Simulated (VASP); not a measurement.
# Bi (R-3m) in VASP: vibrations by perturbation theory with PBE

Aim: the vibrations by perturbation theory of Bi with PBE.

All numbers are computed with VASP 6.6.1; they aren't measurements. Logs are shortened: lines on timing, memory, paths and dates and some standing lists are left out, and cuts for length are marked.

## (1) The cell of the first run

It takes space group R-3m (No. 166, trigonal). Conventional cell: a = 4.535 Å, b = 4.535 Å, c = 11.814 Å, α = 90.00°, β = 90.00°, γ = 120.00°. Within 4.0 Å of Bi (site symmetry 3m) lie 6 Bi at 3.06 to 3.52 Å.

## (2) Vibrations by perturbation theory, PBE

INCAR

```
PREC     = Accurate       # precision mode
ENCUT    = 500            # plane-wave cutoff, eV
EDIFF    = 1E-8           # SCF threshold, eV
ISMEAR   = 1              # smearing method
SIGMA    = 0.05           # smearing width, eV
LREAL    = False          # projectors in reciprocal space
LASPH    = True           # aspherical terms in the spheres
NELM     = 120            # most SCF steps
ALGO     = Normal         # electronic algorithm
ISIF     = 2              # what is computed and relaxed
LWAVE    = False          # write WAVECAR
LCHARG   = True           # write CHGCAR
GGA      = PE             # functional
IBRION   = 8              # ionic algorithm
NSW      = 1              # ionic steps
GGA_COMPAT= False
```

KPOINTS

```
regular mesh
0
Gamma
  5 5 5
```

POSCAR

```
Bi
1.0
    2.2675000000      1.3091417400      3.9380000000
   -2.2675000000      1.3091417400      3.9380000000
    0.0000000000     -2.6182834700      3.9380000000
Bi
2
Direct
    0.2339999997      0.2339999997      0.2340000006
    0.7659999990      0.7659999990      0.7660000020
```

Potentials or basis: VASP PAW PBE potentials, release 64 (Bi_d).

Command:

```console
$ cat potpaw_PBE.64/Bi_d/POTCAR > POTCAR
$ mpirun -np 1 vasp_std > vasp.out
```

OUTCAR:

```text
PREC = Accurate
   ENCUT = 500
   EDIFF = 1E-8
   ISMEAR = 1
   LREAL = False
   LASPH = True
   NELM = 120
   ISIF = 2
   GGA = PE
   IBRION = 8
   NSW = 1

 ion  position               nearest neighbor table
   1  0.234  0.234  0.234-   2 3.06   2 3.06   2 3.06   2 3.52   2 3.52   2 3.52
   2  0.766  0.766  0.766-   1 3.06   1 3.06   1 3.06   1 3.52   1 3.52   1 3.52

  LATTYP: Found a trigonal (rhomboedric) cell.
 ALAT       =     4.7289800534
 COS(alpha) =     0.5401781297

  Lattice vectors:

 A1 = (   2.2675000000,   1.3091417400,   3.9380000000)
 A2 = (  -2.2675000000,   1.3091417400,   3.9380000000)
 A3 = (   0.0000000000,  -2.6182834700,   3.9380000000)

Analysis of symmetry for initial positions (statically):
=====================================================================
 Subroutine PRICEL returns:
 Original cell was already a primitive cell.

 Routine SETGRP: Setting up the symmetry group for a
 trigonal (rhombohedral) supercell.

 Subroutine GETGRP returns: Found 12 space group operations
 (whereof 12 operations were pure point group operations)
 out of a pool of 12 trial point group operations.

The static configuration has the point symmetry D_3d.

Analysis of symmetry for dynamics (positions and initial velocities):
=====================================================================
 Subroutine PRICEL returns:
 Original cell was already a primitive cell.

 Routine SETGRP: Setting up the symmetry group for a
 trigonal (rhombohedral) supercell.

 Subroutine GETGRP returns: Found 12 space group operations
 (whereof 12 operations were pure point group operations)
 out of a pool of 12 trial point group operations.

The dynamic configuration has the point symmetry D_3d.

 Subroutine INISYM returns: Found 12 space group operations
 (whereof 12 operations are pure point group operations),
 and found     1 'primitive' translations

----------------------------------------------------------------------------------------

                                     Primitive cell

  volume of cell :      70.1392

  direct lattice vectors                    reciprocal lattice vectors
     2.267500000  1.309141740  3.938000000     0.220507166  0.127309872  0.084645336
    -2.267500000  1.309141740  3.938000000    -0.220507166  0.127309872  0.084645336
     0.000000000 -2.618283470  3.938000000     0.000000000 -0.254619744  0.084645336

  length of vectors
     4.728980053  4.728980053  4.728980052     0.268320791  0.268320791  0.268320791

  position of ions in fractional coordinates (direct lattice)
     0.234000000  0.234000000  0.234000001
     0.765999999  0.765999999  0.766000002

  ion indices of the primitive-cell ions
   primitive index   ion index
                 1           1
                 2           2

----------------------------------------------------------------------------------------

 KPOINTS: regular mesh

Automatic generation of k-mesh.
 Grid dimensions read from file:
 generate k-points for:    5    5    5

 Generating k-lattice:

  Cartesian coordinates                     Fractional coordinates (reciprocal lattice)
     0.044101433  0.025461974  0.016929067     0.200000000  0.000000000  0.000000000
    -0.044101433  0.025461974  0.016929067     0.000000000  0.200000000  0.000000000
     0.000000000 -0.050923949  0.016929067    -0.000000000 -0.000000000  0.200000000

  Length of vectors
     0.053664158  0.053664158  0.053664158

[... 72 lines left out ...]
   GGA     = PE    functional components
   LHFCALC =     F    Hartree Fock is set to
   AEXX    =    0.0000 exact exchange contribution
   IVDW    =     0    specifies the selected vdW correction
   LEPSILON=     F    determine dielectric tensor
   LRPA    =     F    only Hartree local field effects (RPA)
 non-spin polarized calculation
 Methfessel and Paxton  Order N= 1 SIGMA  =   0.05
  energy-cutoff  :      500.00
  volume of cell :       70.14
 maximum number of plane-waves:      1793
   NGX = 17   NGY = 17   NGZ = 17

--------------------------------------- Ionic step        1  -------------------------------------------

 number of electron      30.0000004 magnetization

 Free energy of the ion-electron system (eV)
  ---------------------------------------------------
  ext. energy  EPLUGINS =         0.00000000
  ---------------------------------------------------
  free energy    TOTEN  =        -7.79651910 eV

  energy without entropy =       -7.79665825  energy(sigma->0) =       -7.79656548

 E-fermi :   6.2818     XC(G=0):  -9.5490

 val. band max:        6.2397496452   @ k =   0.4000   0.2000   0.2000
 cond. band min:       6.5286444423   @ k =   0.4000   0.0000   0.0000
 fundamental gap:      0.2888947971
 Fermi energy:         6.2818437562

 k-point     1 :       0.0000    0.0000    0.0000
  band No.  band energies     occupation
      1     -16.5702      2.00000
      2     -16.5702      2.00000
      3     -16.4169      2.00000
      4     -16.4169      2.00000
      5     -16.4029      2.00000
      6     -16.2330      2.00000
[... 407 lines left out ...]
     18      10.4447      0.00000
     19      12.5182      0.00000

------------------------ aborting loop because EDIFF is reached ----------------------------------------

  FORCE on cell =-STRESS in cart. coord.  units (eV):
  Direction    XX          YY          ZZ          XY          YZ          ZX
  --------------------------------------------------------------------------------------
  -------------------------------------------------------------------------------------
  Total        0.9319136      0.9319136      0.6375043     -0.0000000      0.0000000      0.0000000
  in kB       21.2875321     21.2875322     14.5623932     -0.0000000      0.0000000      0.0000000
  external PRESSURE =      19.0458192 kB  Pullay stress =       0.0000000 kB

 VOLUME and BASIS-vectors are now :
 -----------------------------------------------------------------------------
  energy-cutoff  :      500.00
  volume of cell :       70.14
      direct lattice vectors                 reciprocal lattice vectors
     2.267500000  1.309141740  3.938000000     0.220507166  0.127309872  0.084645336
    -2.267500000  1.309141740  3.938000000    -0.220507166  0.127309872  0.084645336
     0.000000000 -2.618283470  3.938000000     0.000000000 -0.254619744  0.084645336

 POSITION                                       TOTAL-FORCE (eV/Angst)
 -----------------------------------------------------------------------------------
      0.00000     -0.00000      2.76448         0.000000      0.000000      0.082887
      0.00000     -0.00000      9.04952         0.000000     -0.000000     -0.082887
 -----------------------------------------------------------------------------------
    total drift:                               -0.000000      0.000010      0.000000

  FREE ENERGIE OF THE ION-ELECTRON SYSTEM (eV)
  ---------------------------------------------------
  free  energy   TOTEN  =        -7.7965190977 eV

  energy  without entropy=       -7.7966582474  energy(sigma->0) =       -7.79656548

[... ionic steps 2 to 3 ...]

--------------------------------------- Ionic step        4  -------------------------------------------

------------------------ aborting loop because EDIFF is reached ----------------------------------------

[... ionic steps 5 to 5 ...]

--------------------------------------- Ionic step        6  -------------------------------------------

 Free energy of the ion-electron system (eV)
  ---------------------------------------------------
  ---------------------------------------------------
  free energy    TOTEN  =        -0.33799572 eV

  energy without entropy =       -0.33799572

------------------------ aborting loop because EDIFF is reached ----------------------------------------

 INTERNAL STRAIN TENSOR  FOR ION    1  DIRECTION 3   (eV/Angst):
 -----------------------------------------------------------------------------
    -4.06357 -0.00000  0.00000
    -0.00000 -4.06357 -0.00000
     0.00000 -0.00000 -5.38872

 INTERNAL STRAIN TENSOR FOR ION    2 for displacements in x,y,z  (eV/Angst):
          X           Y           Z          XY          YZ          ZX
  --------------------------------------------------------------------------------
  x     0.00000     0.00000     0.00000    -3.64033     0.00000     5.69380
  y    -3.64033     3.64033     0.00000     0.00000     5.78254    -0.00000
  z     4.06357     4.06357     5.38872     0.00000     0.00000     0.00000

 SECOND DERIVATIVES (NOT SYMMETRIZED)
 ------------------------------------
               1X          1Y          1Z          2X          2Y          2Z
  1X    -2.058316    0.000000    0.000000    2.058316    0.000000    0.000000
  1Y     0.000000   -2.058316   -0.000000    0.000000    2.058316    0.000000
  1Z     0.000000   -0.000000   -4.542880    0.000000    0.000000    4.542880
  2X     2.058316    0.000000    0.000000   -2.058316    0.000000    0.000000
  2Y     0.000000    2.058316    0.000000    0.000000   -2.058316   -0.000000
  2Z     0.000000    0.000000    4.542880    0.000000   -0.000000   -4.542880

 Eigenvectors and eigenvalues of the dynamical matrix
 ----------------------------------------------------

   1 f  =    3.259710 THz    20.481364 2PiTHz  108.732235 cm-1    13.481073 meV
             X         Y         Z           dx          dy          dz
      0.000000 -0.000000  2.764476     0.000000    0.000000    0.707107
      0.000000 -0.000000  9.049524    -0.000000   -0.000000   -0.707107
[... 16 lines left out ...]
   5 f  =    0.000000 THz     0.000000 2PiTHz    0.000001 cm-1     0.000000 meV
             X         Y         Z           dx          dy          dz
      0.000000 -0.000000  2.764476     0.107005   -0.399791    0.573339
      0.000000 -0.000000  9.049524     0.107005   -0.399791    0.573339

   6 f/i=    0.000000 THz     0.000000 2PiTHz    0.000001 cm-1     0.000000 meV
             X         Y         Z           dx          dy          dz
      0.000000 -0.000000  2.764476    -0.069941    0.570983    0.411202
      0.000000 -0.000000  9.049524    -0.069941    0.570983    0.411202

--------------------------------------------------------------------------------------------------------

 ELASTIC MODULI CONTR FROM IONIC RELAXATION (kBar)
 Direction    XX          YY          ZZ          XY          YZ          ZX
 --------------------------------------------------------------------------------
 XX        -230.0984     64.0386   -110.1064      0.0000    233.6133     -0.0000
 YY          64.0386   -230.0984   -110.1064     -0.0000   -233.6133      0.0000
 ZZ        -110.1064   -110.1064   -146.0126      0.0000     -0.0000     -0.0000
 XY           0.0000     -0.0000      0.0000   -147.0685     -0.0000    230.0282
 YZ         233.6133   -233.6133     -0.0000     -0.0000   -371.0866      0.0000
 ZX          -0.0000      0.0000     -0.0000    230.0282      0.0000   -359.7845
 --------------------------------------------------------------------------------
```

Run time: 5 min. Hardware: 1 thread of Intel Xeon 8481C, shared host; peak memory 0.33 GiB.

Results:

```
Highest phonon frequency at Γ : 109 cm⁻¹
```

Phonon frequencies in cm⁻¹ (negative: imaginary):
| q point | frequencies |
| --- | --- |
| (0.000, 0.000, 0.000) | 0 0 0 73 73 109 |

Caveat: the cell stands under pressure or tension, which shifts response properties; spin-orbit coupling is left out, which moves the levels of the heavy elements.
